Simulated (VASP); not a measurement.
Here is a VASP 6.6.1 calculation.

The input INCAR:

```
SYSTEM = Pd
  PREC = Accurate
  ENCUT = 500
  EDIFF = 1E-6
  ISMEAR = -1
  SIGMA = 0.1
  LREAL = .False.
  LASPH = .True.
  NELM = 120
  ALGO = Normal
  ISIF = 2
  LWAVE = .False.
  LCHARG = .False.
  GGA = CA
  NBANDS = 17
  GGA_COMPAT = .False.
```

File KPOINTS:

```
Automatic mesh
0
Gamma
  13 13 13
  0 0 0
```

Contents of POSCAR:

```
Pd
1.0
    0.0000000000      2.2587917814      2.2587917814
    2.2587917814      0.0000000000      2.2587917814
    2.2587917814      2.2587917814      0.0000000000
Pd
2
Direct
   -0.1250000000     -0.1250000000     -0.1250000000
    0.1250000000      0.1250000000      0.1250000000
```

Potentials or basis: VASP PAW LDA potentials, release 64 (Pd).

Launch:

```console
$ cat potpaw_LDA.64/Pd/POTCAR > POTCAR
$ mpirun -np 1 vasp_std > vasp.out
```

(1) Predict the band gap on the k mesh.

(2) What does it give for the pressure?

Results:

(1) zero (bands 10 and 11 overlap by 1.15 eV).

(2) 286.1 GPa.

Caveat: the cell stands under pressure.

The LDA single point behind this (2 atoms in its input) needed 35 s (wall time) on one MPI rank of Intel Xeon 8481C. The host was shared with other jobs.
